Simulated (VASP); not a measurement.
# GaP (ae) (Imm2) in VASP: single point with PBEsol

Aim: the single point of GaP (ae) with PBEsol.

Program: VASP 6.6.1. These are calculated values, not measurements. Logs are shortened: lines on timing, memory, paths and dates and some standing lists are left out, and cuts for length are marked.

### Step 1. The cell of the first run

It takes space group Imm2 (No. 44, orthorhombic). The conventional cell has a = 3.807 Å, b = 3.846 Å, c = 5.462 Å, α = 90.00°, β = 90.00°, γ = 90.00°. Within 3.1 Å of Ga (site symmetry mm2) lie 4 P at 2.35 Å. P (site symmetry mm2) has 4 Ga at 2.35 Å within 3.1 Å.

### Step 2. Single point, PBEsol

The input, INCAR:

```
SYSTEM = GaP
PREC = Accurate
ENCUT = 500
EDIFF = 1E-6
ISMEAR = 0
SIGMA = 0.01
LREAL = .False.
LASPH = .True.
NELM = 120
ALGO = Normal
ISIF = 2
LWAVE = .False.
LCHARG = .False.
GGA = PS
NBANDS = 16
GGA_COMPAT = .False.
```

The input, KPOINTS:

```
regular mesh
0
Gamma
  8 8 8
  0 0 0
```

The input, POSCAR:

```
GaP
1.0
   -0.0138831627      2.7059157701      2.7309993003
    2.7059157701     -0.0138831627      2.7309993003
    2.6920326074      2.6920326074      0.0000000000
Ga P
1 1
Direct
   -0.0007484476     -0.0007484476      0.0007484476
    0.2507484476      0.2507484476      0.2492515524
```

Potentials or basis: VASP PAW PBE potentials, release 64 (Ga_d, P).

The run is started by

```sh
$ cat potpaw_PBE.64/Ga_d/POTCAR potpaw_PBE.64/P/POTCAR > POTCAR
$ mpirun -np 1 vasp_std > vasp.out
```

OUTCAR:

```text
SYSTEM = GaP
   PREC = Accurate
   ENCUT = 500
   EDIFF = 1E-6
   ISMEAR = 0
   LREAL = .False.
   LASPH = .True.
   NELM = 120
   ISIF = 2
   GGA = PS

 ion  position               nearest neighbor table
   1  0.999  0.999  0.001-   2 2.35   2 2.35   2 2.35   2 2.35
   2  0.251  0.251  0.249-   1 2.35   1 2.35   1 2.35   1 2.35

  LATTYP: Found a body centered orthorhombic cell.
 ALAT       =     3.8071090237
 B/A-ratio  =     1.0103142604
 C/A-ratio  =     1.4346840520

  Lattice vectors:

 A1 = (   0.0138831627,  -2.7059157701,  -2.7309993003)
 A2 = (  -0.0138831627,   2.7059157701,  -2.7309993003)
 A3 = (   2.7059157701,  -0.0138831627,   2.7309993003)

Analysis of symmetry for initial positions (statically):
=====================================================================
 Subroutine PRICEL returns:
 Original cell was already a primitive cell.

 Routine SETGRP: Setting up the symmetry group for a
 body centered orthorhombic supercell.

 Subroutine GETGRP returns: Found  4 space group operations
 (whereof  4 operations were pure point group operations)
 out of a pool of  8 trial point group operations.

The static configuration has the point symmetry C_2v.

Analysis of symmetry for dynamics (positions and initial velocities):
=====================================================================
 Subroutine PRICEL returns:
 Original cell was already a primitive cell.

 Routine SETGRP: Setting up the symmetry group for a
 body centered orthorhombic supercell.

 Subroutine GETGRP returns: Found  4 space group operations
 (whereof  4 operations were pure point group operations)
 out of a pool of  8 trial point group operations.

The dynamic configuration has the point symmetry C_2v.

 Subroutine INISYM returns: Found  4 space group operations
 (whereof  4 operations are pure point group operations),
 and found     1 'primitive' translations

----------------------------------------------------------------------------------------

                                     Primitive cell

  volume of cell :      39.9916

  direct lattice vectors                    reciprocal lattice vectors
    -0.013883163  2.705915770  2.730999300    -0.183837119  0.183837119  0.183083167
     2.705915770 -0.013883163  2.730999300     0.183837119 -0.183837119  0.183083167
     2.692032607  2.692032607  0.000000000     0.185733263  0.185733263 -0.183083167

  length of vectors
     3.844545497  3.844545497  3.807109024     0.317980532  0.317980532  0.320176726

[... 79 lines left out ...]
   NELM   =    120;   NELMIN=  2; NELMDL= -5     # of ELM steps
   EDIFF  = 0.1E-05   stopping-criterion for ELM
   LREAL  =      F    real-space projection
   EDIFFG = 0.1E-04   stopping-criterion for IOM
   NSW    =      0    number of steps for IOM
   IBRION =     -1    ionic relax: 0-MD 1-quasi-New 2-CG
   NFREE  =      0    steps in history (QN), initial steepest desc. (CG)
   ISIF   =      2    stress and relaxation
   ISYM   =      2    0-nonsym 1-usesym 2-fastsym
   POTIM  = 0.5000    time-step for ionic-motion
   TEBEG  =    0.0;   TEEND  =   0.0 temperature during run
   PSTRESS=    0.0 pullay stress
   NELECT =      18.0000    total number of electrons
   NUPDOWN=      -1.0000    fix difference up-down
   EMIN   =  10.00;   EMAX   =-10.00  energy-range for DOS
   EFERMI =   0.00;   METHOD = LEGACY
   ISMEAR =     0;   SIGMA  =   0.01  broadening in eV -4-tet -1-fermi 0-gaus
   EFERMI_NEDOS =   21; number of points for ismear=-14 and -15
   IALGO  =     38    algorithm
   IMIX   =      4    mixing-type and parameters
     AMIX     =   0.40;   BMIX     =  1.00
     AMIX_MAG =   1.60;   BMIX_MAG =  1.00
  volume/ion in A,a.u.               =      20.00       134.94
  Fermi-wavevector in a.u.,A,eV,Ry     =   1.254612  2.370873 21.416267  1.574051
  Thomas-Fermi vector in A             =   2.388409
   LORBIT       =      0    0 simple, 1 ext, 2 COOP (PROOUT), +10 PAW based schemes
   GGA     = PS    functional components
   LHFCALC =     F    Hartree Fock is set to
   AEXX    =    0.0000 exact exchange contribution
   IVDW    =     0    specifies the selected vdW correction
   LEPSILON=     F    determine dielectric tensor
   LRPA    =     F    only Hartree local field effects (RPA)
 non-spin polarized calculation
 Gauss-broadening in eV      SIGMA  =   0.01
  energy-cutoff  :      500.00
  volume of cell :       39.99
 maximum number of plane-waves:      1028
   NGX = 13   NGY = 13   NGZ = 13

 number of electron      18.0000010 magnetization

 Free energy of the ion-electron system (eV)
  ---------------------------------------------------
  ext. energy  EPLUGINS =         0.00000000
  ---------------------------------------------------
  free energy    TOTEN  =        -9.91929891 eV

  energy without entropy =       -9.91929891  energy(sigma->0) =       -9.91929891

 E-fermi :   4.8210     XC(G=0): -10.0766

 val. band max:        4.7548806925   @ k =   0.0000   0.0000   0.0000
 cond. band min:       6.1634395572   @ k =   0.5000   0.0000   0.5000
 fundamental gap:      1.4085588647
 Fermi energy:         4.8210404877

 k-point     1 :       0.0000    0.0000    0.0000
  band No.  band energies     occupation
      1      -9.8709      2.00000
      2      -9.8683      2.00000
      3      -9.8680      2.00000
      4      -9.7651      2.00000
      5      -9.7641      2.00000
      6      -7.9228      2.00000
[... 433 lines left out ...]
      3      -9.8485      2.00000
      4      -9.7728      2.00000
      5      -9.7578      2.00000
      6      -7.1878      2.00000
[... 8 lines left out ...]
     15      14.6821      0.00000
     16      15.7232      0.00000

 [... further k-points ...]

------------------------ aborting loop because EDIFF is reached ----------------------------------------

  FORCE on cell =-STRESS in cart. coord.  units (eV):
  Direction    XX          YY          ZZ          XY          YZ          ZX
  --------------------------------------------------------------------------------------
  -------------------------------------------------------------------------------------
  Total        0.1528649      0.1528649     -0.0247014      0.1739665      0.0000000      0.0000000
  in kB        6.1242034      6.1242034     -0.9896087      6.9695952      0.0000000      0.0000000
  external PRESSURE =       3.7529327 kB  Pullay stress =       0.0000000 kB

 VOLUME and BASIS-vectors are now :
 -----------------------------------------------------------------------------
  energy-cutoff  :      500.00
  volume of cell :       39.99
      direct lattice vectors                 reciprocal lattice vectors
    -0.013883163  2.705915770  2.730999300    -0.183837119  0.183837119  0.183083167
     2.705915770 -0.013883163  2.730999300     0.183837119 -0.183837119  0.183083167
     2.692032607  2.692032607  0.000000000     0.185733263  0.185733263 -0.183083167

 POSITION                                       TOTAL-FORCE (eV/Angst)
 -----------------------------------------------------------------------------------
      2.69203      2.69203      5.45791        -0.000000     -0.000000      0.002792
      1.34602      1.34602      1.36959         0.000000      0.000000     -0.002792
 -----------------------------------------------------------------------------------
    total drift:                                0.000000      0.000000      0.000242

  FREE ENERGIE OF THE ION-ELECTRON SYSTEM (eV)
  ---------------------------------------------------
  free  energy   TOTEN  =        -9.9192989108 eV

  energy  without entropy=       -9.9192989108  energy(sigma->0) =       -9.91929891
```

OSZICAR:

```text
N       E                     dE             d eps       ncg     rms          rms(c)
DAV:   1     0.781905978991E+02    0.78191E+02   -0.88835E+03  3168   0.160E+03
DAV:   2    -0.419226216223E+01   -0.82383E+02   -0.78381E+02  3584   0.303E+02
DAV:   3    -0.101131217338E+02   -0.59209E+01   -0.59027E+01  3704   0.643E+01
DAV:   4    -0.102073176721E+02   -0.94196E-01   -0.94175E-01  3904   0.873E+00
DAV:   5    -0.102092185919E+02   -0.19009E-02   -0.19009E-02  3840   0.109E+00    0.418E+00
DAV:   6    -0.996129318057E+01    0.24793E+00   -0.35249E-01  4776   0.115E+01    0.266E+00
DAV:   7    -0.992190134786E+01    0.39392E-01   -0.82449E-02  4296   0.224E+00    0.992E-01
DAV:   8    -0.991910260190E+01    0.27987E-02   -0.12092E-02  3568   0.128E+00    0.184E-01
DAV:   9    -0.991924966680E+01   -0.14706E-03   -0.10065E-03  4528   0.423E-01    0.626E-02
DAV:  10    -0.991927283439E+01   -0.23168E-04   -0.61033E-05  4512   0.859E-02    0.273E-02
DAV:  11    -0.991929901724E+01   -0.26183E-04   -0.27094E-05  3608   0.526E-02    0.659E-03
DAV:  12    -0.991929891081E+01    0.10643E-06   -0.94668E-07  2984   0.109E-02
   1 F= -.99192989E+01 E0= -.99192989E+01  d E =-.107788E-23
```

It took 92 s on 1 thread of AMD EPYC 7R43 (Zen 3), shared host; peak memory 0.16 GiB.

What came out:

```yaml
Free_energy: -9.9193 eV
Pressure: 0.4 GPa
Band_gap_on_the_k_mesh: 1.41 eV, indirect (least direct gap 1.78 eV)
```

Forces on the atoms (eV/Å):
```
Ga   0.000  0.000  0.003
P    0.000  0.000 -0.003
```

Caveat: the PAW data sets were made with another functional, which shifts forces and pressure a little.
